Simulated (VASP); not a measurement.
BaHfO3: single point with r2SCAN

BaHfO3:

```
Ba Hf O
1.0
     8.31519    0.00000    0.00000
     0.00000    8.31519    0.00000
     0.00000    0.00000    8.31519
Ba Hf O
8 8 24
Direct
  0.00000 0.00000 0.00000
  0.00000 0.00000 0.50000
  0.00000 0.50000 0.00000
  0.00000 0.50000 0.50000
  0.50000 0.00000 0.00000
  0.50000 0.00000 0.50000
  0.50000 0.50000 0.00000
  0.50000 0.50000 0.50000
  0.25000 0.25000 0.25000
  0.25000 0.25000 0.75000
  0.25000 0.75000 0.25000
  0.25000 0.75000 0.75000
  0.75000 0.25000 0.25000
  0.75000 0.25000 0.75000
  0.75000 0.75000 0.25000
  0.75000 0.75000 0.75000
  0.25000 0.25000 0.00000
  0.25000 0.25000 0.50000
  0.25000 0.75000 0.00000
  0.25000 0.75000 0.50000
  0.75000 0.25000 0.00000
  0.75000 0.25000 0.50000
  0.75000 0.75000 0.00000
  0.75000 0.75000 0.50000
  0.00000 0.25000 0.25000
  0.00000 0.25000 0.75000
  0.00000 0.75000 0.25000
  0.00000 0.75000 0.75000
  0.50000 0.25000 0.25000
  0.50000 0.25000 0.75000
  0.50000 0.75000 0.25000
  0.50000 0.75000 0.75000
  0.25000 0.00000 0.25000
  0.25000 0.00000 0.75000
  0.25000 0.50000 0.25000
  0.25000 0.50000 0.75000
  0.75000 0.00000 0.25000
  0.75000 0.00000 0.75000
  0.75000 0.50000 0.25000
  0.75000 0.50000 0.75000
```

```json
{
 "Program": "VASP 6.6.1",
 "Task": "single point",
 "Functional": "r2SCAN",
 "Potentials or basis": "VASP PAW PBE potentials, release 64 (Ba_sv, Hf_pv, O)",
 "Cutoff": "520 eV",
 "k mesh": "1 × 1 × 1, shifted",
 "Occupations": "fermi-dirac, width 0.05 eV",
 "Spin": "no spin polarisation",
 "Dipole correction": "no",
 "Further INCAR settings": "LREAL = Auto; ALGO = Normal; EDIFF = 1e-07; NBANDS = 178; ISYM = 0"
}
```

```
Pressure               : 1.7 GPa
Band gap on the k mesh : 4.97 eV
```

Levels at points of the mesh, in eV from the valence-band top:
| k point | band 149 | band 150 | band 151 | band 152 | band 153 | band 154 | band 155 | band 156 |
| --- | --- | --- | --- | --- | --- | --- | --- | --- |
| (0.25, 0.25, 0.25) | -0.07 | -0.07 | -0.07 | 0.00 | 4.97 | 4.97 | 5.07 | 5.39 |

Run time: 30 min on 1 thread of Intel(R) Xeon(R) Platinum 8488C (Sapphire Rapids) (shared host), peak memory 0.8 GiB.

Caveat: the PAW data sets were made with another functional, which shifts forces and pressure a little; spin-orbit coupling is left out, which moves the levels of the heavy elements; a shifted mesh leaves out Γ, where band edges can lie. A k mesh can miss the band edges.
